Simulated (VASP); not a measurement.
## P: relaxation of shape and atoms at fixed volume with PBE+D3(BJ)

Crystal: P.

```
P
1.0
     2.30684    0.00000    0.00000
     0.00000    2.30684    0.00000
     0.00000    0.00000    2.30694
P
1
Cartesian
  0.0000 0.0000 0.0000
```

This isn't the form of P at room conditions, which is orthorhombic.

- Program: VASP 6.6.1
- Task: relaxation of shape and atoms at fixed volume
- Functional: PBE
- Dispersion: D3(BJ)
- Potentials or basis: VASP PAW PBE potentials, release 64 (P)
- Cutoff: 600 eV
- k mesh: 18 × 18 × 18
- Occupations: gaussian, width 0.1 eV
- Spin: no spin polarisation
- Dipole correction: no
- Further INCAR settings: ALGO = Normal; EDIFF = 1e-06; IBRION = 2; EDIFFG = -0.01; NSW = 50; ISIF = 4

| Quantity | Value |
| --- | --- |
| Pressure after relaxing | 21.4 GPa |
| Band gap on the k mesh | zero (an odd number of electrons rules out a gap without spin polarisation) |
| Dispersion energy per atom | -0.576 eV |

Final structure:
```cif
data_structure
_symmetry_space_group_name_H-M 'P 1'
_symmetry_Int_Tables_number 1
_cell_length_a 2.3068
_cell_length_b 2.3068
_cell_length_c 2.3069
_cell_angle_alpha 90.000
_cell_angle_beta 90.000
_cell_angle_gamma 90.000
_cell_volume 12.28
loop_
_atom_site_label
_atom_site_type_symbol
_atom_site_fract_x
_atom_site_fract_y
_atom_site_fract_z
_atom_site_occupancy
P1 P 0.00000 0.00000 0.00000 1
```

Levels at points of the mesh, in eV from the Fermi level:
```csv
k point,band 1,band 2,band 3,band 4,band 5,band 6
"(0.00, 0.00, 0.00)",-18.28,6.10,6.10,6.10,6.62,6.62
"(0.50, 0.00, 0.00)",-13.02,-10.15,9.58,9.72,9.72,15.19
"(0.50, 0.50, 0.00)",-7.19,-6.06,-6.06,-0.06,13.16,18.14
"(0.00, 0.00, 0.50)",-13.02,-10.15,9.58,9.72,9.72,15.19
"(0.50, 0.00, 0.50)",-7.20,-6.06,-6.06,-0.06,13.16,18.14
"(0.50, 0.50, 0.50)",-2.28,-2.28,-2.28,0.63,4.14,4.14
```

It took 13 s on 1 thread of Intel(R) Xeon(R) 6975P-C (Granite Rapids), with other jobs on the host, peak memory 0.16 GiB.

Caveat: an odd number of electrons without spin polarisation forces a metal; a magnetic or distorted state may lie lower.
